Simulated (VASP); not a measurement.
# Si5Ge (P6/mmm) in VASP: notebook

The runs below take Si5Ge through relaxation of cell and atoms, with PBE.

Program: VASP 6.6.1. These are calculated values, not measurements. Logs are shortened: lines on timing, memory, paths and dates and some standing lists are left out, and cuts for length are marked.

### 1 The cell of the first run

Symmetry: P6/mmm, No. 191, hexagonal system. Conventional cell: a = 5.124 Å, b = 5.124 Å, c = 4.888 Å, α = 90.00°, β = 90.00°, γ = 120.00°. Within 3.0 Å of Si (site symmetry 3m) lie 5 Si at 2.25 to 2.96 Å. Si (site symmetry 6/mmm) has 2 Ge at 2.44 Å and 12 Si at 3.24 Å within 3.3 Å. Ge (site symmetry 6/mmm) has 14 Si at 2.44 to 3.17 Å within 3.2 Å.

The cell was generated, and may not be a known phase.

### 2 Relaxation of cell and atoms, PBE

Contents of INCAR:

```
ALGO     = Normal         # electronic algorithm
EDIFF    = 1E-7           # SCF threshold, eV
EDIFFG   = -0.08          # ionic threshold
ENCUT    = 500            # plane-wave cutoff, eV
GGA      = PE             # functional
GGA_COMPAT= False        
IBRION   = 2              # ionic algorithm
ISIF     = 3              # what is computed and relaxed
ISMEAR   = 0              # smearing method
LASPH    = True           # aspherical terms in the spheres
LCHARG   = False          # write CHGCAR
LREAL    = False          # projectors in reciprocal space
LWAVE    = False          # write WAVECAR
NELM     = 120            # most SCF steps
NELMIN   = 4            
NSW      = 36             # ionic steps
PREC     = Accurate       # precision mode
SIGMA    = 0.2            # smearing width, eV
```

Contents of KPOINTS:

```
k-points
0
Gamma
  4 4 3
```

Contents of POSCAR:

```
Si5Ge
1.0
    5.1243610500      0.0000000000      0.0000000000
   -2.5621805300      4.4378268500      0.0000000000
    0.0000000000      0.0000000000      4.8882914200
Si Ge
5 1
Direct
    0.3333333300      0.6666666700      0.7694818700
    0.6666666700      0.3333333300      0.7694818700
    0.6666666700      0.3333333300      0.2305181300
    0.3333333300      0.6666666700      0.2305181300
    0.0000000000      0.0000000000      0.5000000000
    0.0000000000      0.0000000000      0.0000000000
```

Potentials or basis: VASP PAW PBE potentials, release 64 (Si, Ge_d).

Started as:

```sh
> cat potpaw_PBE.64/Si/POTCAR potpaw_PBE.64/Ge_d/POTCAR > POTCAR
> mpirun -np 1 vasp_std > vasp.out
```

OUTCAR:

```text
EDIFF = 1E-7
   EDIFFG = -0.08
   ENCUT = 500
   GGA = PE
   IBRION = 2
   ISIF = 3
   ISMEAR = 0
   LASPH = True
   LREAL = False
   NELM = 120
   NELMIN = 4
   NSW = 36
   PREC = Accurate

 ion  position               nearest neighbor table
   1  0.333  0.667  0.769-   4 2.25   4 2.63   2 2.96   2 2.96   2 2.96
   2  0.667  0.333  0.769-   3 2.25   3 2.63   1 2.96   1 2.96   1 2.96
   3  0.667  0.333  0.231-   2 2.25   2 2.63   4 2.96   4 2.96   4 2.96
   4  0.333  0.667  0.231-   1 2.25   1 2.63   3 2.96   3 2.96   3 2.96
   5  0.000  0.000  0.500-   6 2.44   6 2.44
   6  0.000  0.000  0.000-   5 2.44   5 2.44

  LATTYP: Found a hexagonal cell.
 ALAT       =     5.1243610500
 C/A-ratio  =     0.9539318897

  Lattice vectors:

 A1 = (   5.1243610500,   0.0000000000,   0.0000000000)
 A2 = (  -2.5621805300,   4.4378268500,   0.0000000000)
 A3 = (   0.0000000000,   0.0000000000,   4.8882914200)

Analysis of symmetry for initial positions (statically):
=====================================================================
 Subroutine PRICEL returns:
 Original cell was already a primitive cell.

 Routine SETGRP: Setting up the symmetry group for a
 hexagonal supercell.

 Subroutine GETGRP returns: Found 24 space group operations
 (whereof 24 operations were pure point group operations)
 out of a pool of 24 trial point group operations.

The static configuration has the point symmetry D_6h.

Analysis of symmetry for dynamics (positions and initial velocities):
=====================================================================
 Subroutine PRICEL returns:
 Original cell was already a primitive cell.

 Routine SETGRP: Setting up the symmetry group for a
 hexagonal supercell.

 Subroutine GETGRP returns: Found 24 space group operations
 (whereof 24 operations were pure point group operations)
 out of a pool of 24 trial point group operations.

The dynamic configuration has the point symmetry D_6h.

 Subroutine INISYM returns: Found 24 space group operations
 (whereof 24 operations are pure point group operations),
 and found     1 'primitive' translations

----------------------------------------------------------------------------------------

                                     Primitive cell

  volume of cell :     111.1648

  direct lattice vectors                    reciprocal lattice vectors
     5.124361050  0.000000000  0.000000000     0.195146281  0.112667758  0.000000000
    -2.562180530  4.437826850  0.000000000     0.000000000  0.225335515  0.000000000
     0.000000000  0.000000000  4.888291420     0.000000000  0.000000000  0.204570455

  length of vectors
     5.124361050  5.124361055  4.888291420     0.225335515  0.225335515  0.204570455

  position of ions in fractional coordinates (direct lattice)
     0.333333330  0.666666670  0.769481870
     0.666666670  0.333333330  0.769481870
     0.666666670  0.333333330  0.230518130
     0.333333330  0.666666670  0.230518130
     0.000000000  0.000000000  0.500000000
     0.000000000  0.000000000  0.000000000

  ion indices of the primitive-cell ions
   primitive index   ion index
                 1           1
                 2           2
                 3           3
                 4           4
                 5           5
                 6           6

----------------------------------------------------------------------------------------

 KPOINTS: k-points

Automatic generation of k-mesh.
 Grid dimensions read from file:
 generate k-points for:    4    4    3

 Generating k-lattice:

  Cartesian coordinates                     Fractional coordinates (reciprocal lattice)
     0.048786570  0.028166939  0.000000000     0.250000000 -0.000000000  0.000000000
     0.000000000  0.056333879  0.000000000     0.000000000  0.250000000  0.000000000
     0.000000000  0.000000000  0.068190152     0.000000000  0.000000000  0.333333333

  Length of vectors
     0.056333879  0.056333879  0.068190152

  Shift w.r.t. Gamma in fractional coordinates (k-lattice)
     0.000000000  0.000000000  0.000000000

 Subroutine IBZKPT returns following result:
 ===========================================

 Found      8 irreducible k-points:

 Following reciprocal coordinates:
            Coordinates               Weight
  0.000000  0.000000  0.000000      1.000000
  0.250000 -0.000000  0.000000      6.000000
  0.500000 -0.000000  0.000000      3.000000
  0.250000  0.250000  0.000000      6.000000
  0.000000  0.000000  0.333333      2.000000
  0.250000 -0.000000  0.333333     12.000000
  0.500000 -0.000000  0.333333      6.000000
  0.250000  0.250000  0.333333     12.000000
   k-points           NKPTS =      8   k-points in BZ     NKDIM =      8   number of bands    NBANDS=     21
   number of dos      NEDOS =    301   number of ions     NIONS =      6
   total plane-waves  NPLWV =  57600
   dimension x,y,z NGX =    40 NGY =   40 NGZ =   36
   dimension x,y,z NGXF=    80 NGYF=   80 NGZF=   72
   ions per type =               5   1
   NGX,Y,Z   is equivalent  to a cutoff of  12.98, 12.98, 12.24 a.u.
   NGXF,Y,Z  is equivalent  to a cutoff of  25.95, 25.95, 24.49 a.u.
 SYSTEM =  unknown system
   PREC   = accura    normal or accurate (medium, high low for compatibility)
   ISTART =      0    job   : 0-new  1-cont  2-samecut
   ICHARG =      2    charge: 1-file 2-atom 10-const
   ISPIN  =      1    spin polarized calculation?
   LNONCOLLINEAR =      F non collinear calculations
   LSORBIT =      F    spin-orbit coupling
   LASPH  =      T    aspherical Exc in radial PAW
   ENCUT  =  500.0 eV  36.75 Ry    6.06 a.u.   9.34  9.34  8.91*2*pi/ulx,y,z
   NELM   =    120;   NELMIN=  4; NELMDL= -5     # of ELM steps
   EDIFF  = 0.1E-06   stopping-criterion for ELM
   LREAL  =      F    real-space projection
   EDIFFG = -.8E-01   stopping-criterion for IOM
   NSW    =     36    number of steps for IOM
   IBRION =      2    ionic relax: 0-MD 1-quasi-New 2-CG
   NFREE  =      1    steps in history (QN), initial steepest desc. (CG)
   ISIF   =      3    stress and relaxation
   ISYM   =      2    0-nonsym 1-usesym 2-fastsym
   POTIM  = 0.5000    time-step for ionic-motion
   TEBEG  =    0.0;   TEEND  =   0.0 temperature during run
   PSTRESS=    0.0 pullay stress
   NELECT =      34.0000    total number of electrons
   NUPDOWN=      -1.0000    fix difference up-down
   EMIN   =  10.00;   EMAX   =-10.00  energy-range for DOS
   EFERMI =   0.00;   METHOD = LEGACY
   ISMEAR =     0;   SIGMA  =   0.20  broadening in eV -4-tet -1-fermi 0-gaus
   EFERMI_NEDOS =   21; number of points for ismear=-14 and -15
   IALGO  =     38    algorithm
   IMIX   =      4    mixing-type and parameters
     AMIX     =   0.40;   BMIX     =  1.00
     AMIX_MAG =   1.60;   BMIX_MAG =  1.00
  volume/ion in A,a.u.               =      18.53       125.03
  Fermi-wavevector in a.u.,A,eV,Ry     =   1.103008  2.084383 16.553217  1.216627
  Thomas-Fermi vector in A             =   2.239460
   LORBIT       =      0    0 simple, 1 ext, 2 COOP (PROOUT), +10 PAW based schemes
   GGA     = PE    functional components
   LHFCALC =     F    Hartree Fock is set to
   AEXX    =    0.0000 exact exchange contribution
   IVDW    =     0    specifies the selected vdW correction
   LEPSILON=     F    determine dielectric tensor
   LRPA    =     F    only Hartree local field effects (RPA)
 conjugate gradient relaxation of ions
 non-spin polarized calculation
 Gauss-broadening in eV      SIGMA  =   0.20
  energy-cutoff  :      500.00
  volume of cell :      111.16
 maximum number of plane-waves:      2850
 NGX is ok and might be reduce to    40

--------------------------------------- Ionic step        1  -------------------------------------------

 number of electron      33.9999990 magnetization

 Free energy of the ion-electron system (eV)
  ---------------------------------------------------
  ext. energy  EPLUGINS =         0.00000000
  ---------------------------------------------------
  free energy    TOTEN  =       -27.10111331 eV

  energy without entropy =      -27.04314825  energy(sigma->0) =      -27.07213078

------------------------ aborting loop because EDIFF is reached ----------------------------------------

  FORCE on cell =-STRESS in cart. coord.  units (eV):
  Direction    XX          YY          ZZ          XY          YZ          ZX
  --------------------------------------------------------------------------------------
  -------------------------------------------------------------------------------------
  Total       -7.1500635     -7.1500635      5.7466031      0.0000000     -0.0000000      0.0000000
  in kB     -103.0512631   -103.0512632     82.8236988      0.0000001     -0.0000000      0.0000000
  external PRESSURE =     -41.0929425 kB  Pullay stress =       0.0000000 kB
[... 101 lines left out ...]
  FREE ENERGIE OF THE ION-ELECTRON SYSTEM (eV)
  ---------------------------------------------------
  free  energy   TOTEN  =       -28.7856517047 eV

  energy  without entropy=      -28.7079468317  energy(sigma->0) =      -28.74679927

[... ionic steps 4 to 8 ...]

--------------------------------------- Ionic step        9  -------------------------------------------

 number of electron      33.9999995 magnetization

------------------------ aborting loop because EDIFF is reached ----------------------------------------

  FORCE on cell =-STRESS in cart. coord.  units (eV):
  Direction    XX          YY          ZZ          XY          YZ          ZX
  --------------------------------------------------------------------------------------
  -------------------------------------------------------------------------------------
  Total        0.3129861      0.3129861     -0.1458566     -0.0000000      0.0000000     -0.0000000
  in kB        5.4062562      5.4062562     -2.5194036     -0.0000000      0.0000000     -0.0000000
  external PRESSURE =       2.7643696 kB  Pullay stress =       0.0000000 kB
[... 65 lines left out ...]
  energy  without entropy=      -28.8668139198  energy(sigma->0) =      -28.89953312

--------------------------------------- Ionic step       11  -------------------------------------------

 number of electron      33.9999994 magnetization

 Free energy of the ion-electron system (eV)
  ---------------------------------------------------
  ext. energy  EPLUGINS =         0.00000000
  ---------------------------------------------------
  free energy    TOTEN  =       -28.93233510 eV

  energy without entropy =      -28.86652265  energy(sigma->0) =      -28.89942888

 E-fermi :   9.0449     XC(G=0): -11.1570

 val. band max:        9.0040862331   @ k =   0.2500   0.2500   0.3333
 cond. band min:       9.2413082907   @ k =   0.2500  -0.0000   0.0000
 fundamental gap:      0.2372220576
 Fermi energy:         9.0449493652

 k-point     1 :       0.0000    0.0000    0.0000
  band No.  band energies     occupation
      1     -15.7088      2.00000
      2     -15.7088      2.00000
      3     -15.6917      2.00000
      4     -15.6820      2.00000
      5     -15.6820      2.00000
      6      -4.7867      2.00000
[... 214 lines left out ...]
  FREE ENERGIE OF THE ION-ELECTRON SYSTEM (eV)
  ---------------------------------------------------
  free  energy   TOTEN  =       -28.9323350968 eV

  energy  without entropy=      -28.8665226548  energy(sigma->0) =      -28.89942888

 reached required accuracy - stopping structural energy minimisation
```

Run time: 3.2 min. Hardware: 1 thread of Intel Xeon (Emerald Rapids), shared host; peak memory 0.24 GiB.

Results:

* Free energy: -28.9323 eV
* Relaxed volume: 15.44 Å³/atom
* Relaxed cell: a = 4.548 Å, b = 4.548 Å, c = 5.169 Å, α = 90.00°, β = 90.00°, γ = 120.00°
* Space group after relaxing (to 0.1 Å): P6/mmm (No. 191)
* Energy gained by relaxing: 305.2 meV/atom
* Ionic steps: 11
* Pressure after relaxing: 0.4 GPa
* Largest force after relaxing: 0.035 eV/Å
* Band gap on the k mesh: zero (bands 17 and 18 overlap by 3.80 eV)

Forces on the atoms (eV/Å):
```
Si   0.000  0.000  0.035
Si   0.000  0.000  0.035
Si   0.000  0.000 -0.035
Si   0.000  0.000 -0.035
Si   0.000  0.000  0.000
Ge   0.000  0.000  0.000
```

Step by step:
```
step  energy change (eV)  largest force (eV/Å)  pressure (GPa)  volume (Å³)
   1              0.0000                1.9023           -4.11       111.16
   2             -1.3440                0.2320           -6.37       103.31
   3             -1.6845                0.2116            0.31        93.52
   4             -1.7517                0.3128           -2.24        95.91
   5             -1.7526                0.3133           -3.51        97.33
   6             -1.7559                0.3176           -3.15        96.89
   7             -1.7947                0.2922            1.78        91.39
   8             -1.8017                0.3016            0.31        92.88
   9             -1.8221                0.1910            0.28        92.76
  10             -1.8311                0.0167            0.41        92.60
  11             -1.8312                0.0353            0.38        92.61
```

Final structure:
```
CELL_PARAMETERS angstrom
4.54846 0.00000 0.00000
-2.27423 3.93908 0.00000
0.00000 0.00000 5.16916
ATOMIC_POSITIONS crystal
Si 0.33333 0.66667 0.74478
Si 0.66667 0.33333 0.74478
Si 0.66667 0.33333 0.25522
Si 0.33333 0.66667 0.25522
Si 0.00000 0.00000 0.50000
Ge 0.00000 0.00000 0.00000
```

Caveat: the k points lie up to 0.41 Å⁻¹ apart in the final cell, too coarse for converged energies and pressures of a metal; the volume moved by over 15 % at a fixed basis, so the end points are rough; the relaxation stopped at a loose force limit of 0.08 eV/Å, so its end isn't a converged minimum.

### 3 Relaxation of cell and atoms, PBE

This run uses another cell than the first one, of 17.25 Å³/atom.

Contents of INCAR:

```
SYSTEM = Si5Ge
  PREC = Accurate
  ENCUT = 500
  EDIFF = 1E-7
  ISMEAR = 0
  SIGMA = 0.2
  LREAL = .FALSE.
  LASPH = .TRUE.
  NELM = 120
  ALGO = Normal
  ISIF = 3
  LWAVE = .FALSE.
  LCHARG = .FALSE.
  GGA = PE
  IBRION = 2
  NSW = 36
  EDIFFG = -0.08
  GGA_COMPAT = .FALSE.
  NELMIN = 4
```

Contents of KPOINTS:

```
regular mesh
0
G
  4 4 3
  0 0 0
```

Contents of POSCAR:

```
Si5Ge
1.0
    4.6261985200      0.0000000000      0.0000000000
   -2.3130992600      4.0064054400      0.0000000000
    0.0000000000      0.0000000000      5.5846699000
Si Ge
5 1
Direct
    0.5000000000      0.0000000000      0.5000000000
    0.0000000000      0.5000000000      0.5000000000
    0.5000000000      0.5000000000      0.5000000000
    0.0000000000      0.0000000000      0.6612151800
    0.0000000000      0.0000000000      0.3387848200
    0.0000000000      0.0000000000      0.0000000000
```

Potentials or basis: VASP PAW PBE potentials, release 64 (Si, Ge_d).

Started as:

```sh
> cat potpaw_PBE.64/Si/POTCAR potpaw_PBE.64/Ge_d/POTCAR > POTCAR
> mpirun -np 1 vasp_std > vasp.out
```

Run time: 4.3 min. Hardware: 1 thread of Intel Xeon 8481C, shared host; peak memory 0.23 GiB.

Results (log left out):

* Free energy: -26.1410 eV
* Relaxed volume: 24.94 Å³/atom
* Relaxed cell: a = 4.752 Å, b = 4.752 Å, c = 7.651 Å, α = 90.00°, β = 90.00°, γ = 120.00°
* Space group after relaxing (to 0.1 Å): P6/mmm (No. 191)
* Energy gained by relaxing: 1169.1 meV/atom
* Ionic steps: 12
* Pressure after relaxing: 0.2 GPa
* Largest force after relaxing: 0.070 eV/Å
* Band gap on the k mesh: zero (bands 17 and 18 overlap by 0.63 eV)

Forces in eV/Å, atoms in the order of the input:
```
Si   0.000  0.000  0.000
Si   0.000  0.000  0.000
Si   0.000  0.000  0.000
Si   0.000  0.000  0.070
Si   0.000  0.000 -0.070
Ge   0.000  0.000  0.000
```

The path:
```csv
step,energy change (eV),largest force (eV/Å),pressure (GPa),volume (Å³)
1,0.0000,5.7684,48.61,103.51
2,-5.6024,0.5264,-6.89,197.29
3,-6.7276,1.7868,0.95,147.06
4,-6.7501,1.3820,-1.34,156.53
5,-6.7561,1.4300,-1.07,155.20
6,-6.9766,0.2747,-0.83,152.78
7,-7.0003,0.0319,-0.56,151.90
8,-7.0044,0.2881,0.13,150.08
9,-7.0097,0.1660,-0.21,150.91
10,-7.0097,0.1823,-0.18,150.82
11,-7.0139,0.1158,0.07,150.12
12,-7.0149,0.0698,0.25,149.65
```

Final structure:
```
Si Ge
1.0
     4.75234    0.00000    0.00000
    -2.37617    4.11565    0.00000
     0.00000    0.00000    7.65103
Si Ge
5 1
Direct
  0.50000 0.00000 0.50000
  0.00000 0.50000 0.50000
  0.50000 0.50000 0.50000
  0.00000 0.00000 0.68551
  0.00000 0.00000 0.31449
  0.00000 0.00000 0.00000
```

Levels at points of the mesh, in eV from the Fermi level:
```csv
k point,band 15,band 16,band 17,band 18,band 19,band 20
"(0.00, 0.00, 0.00)",-2.88,-0.23,-0.22,-0.22,0.57,0.57
"(0.50, 0.00, 0.00)",-1.37,-0.51,0.07,0.32,0.39,0.57
```

Caveat: the k points lie up to 0.38 Å⁻¹ apart in the final cell, too coarse for converged energies and pressures of a metal; the volume moved by over 15 % at a fixed basis, so the end points are rough; semilocal functionals underestimate gaps, and a narrow one can read as zero; the relaxation stopped at a loose force limit of 0.08 eV/Å, so its end isn't a converged minimum.

The gap in the log of VASP goes by the Fermi energy; the results here count the filled bands.